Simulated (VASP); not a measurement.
Wanted: the native input for a VASP 6.6.1 run.

| Item | Value |
| --- | --- |
| Task | single point |
| Functional | PBE |
| Potentials or basis | VASP PAW PBE potentials, release 64 (Zn, S) |
| Cutoff | 500 eV |
| k mesh | 10 × 10 × 10 |
| Occupations | gaussian, width 0.01 eV |
| Spin | no spin polarisation |
| Dipole correction | no |
| Further INCAR settings | ALGO = Normal; EDIFF = 1e-06; NBANDS = 16 |

The structure of ZnS lies in POSCAR:

```
ZnS
1.0
    0.0000000000      2.7396902034      2.7396902034
    2.7396902034      0.0000000000      2.7396902034
    2.7396902034      2.7396902034      0.0000000000
Zn S
1 1
Direct
    0.2500000000      0.2500000000      0.2500000000
    0.0000000000      0.0000000000      0.0000000000
```

One way to write it, as run:

INCAR

```
SYSTEM = ZnS
PREC = Accurate ; ENCUT = 500
EDIFF = 1E-6 ; ISMEAR = 0
SIGMA = 0.01 ; LREAL = .False.
LASPH = .True. ; NELM = 120
ALGO = Normal ; ISIF = 2
LWAVE = .False. ; LCHARG = .False.
GGA = PE ; NBANDS = 16
GGA_COMPAT = .False.
```

KPOINTS

```
Automatic mesh
0
Gamma
  10 10 10
  0 0 0
```

Potentials or basis: VASP PAW PBE potentials, release 64 (Zn, S).

Launch:

```console
$ cat potpaw_PBE.64/Zn/POTCAR potpaw_PBE.64/S/POTCAR > POTCAR
$ mpirun -np 1 vasp_std > vasp.out
```

Results of the run:

```json
{
 "Pressure": "-1.2 GPa",
 "Band gap on the k mesh": "1.93 eV"
}
```

Wall time 13 s on 1 thread of Intel Xeon 8481C, with other jobs on the host, peak memory 0.17 GiB.
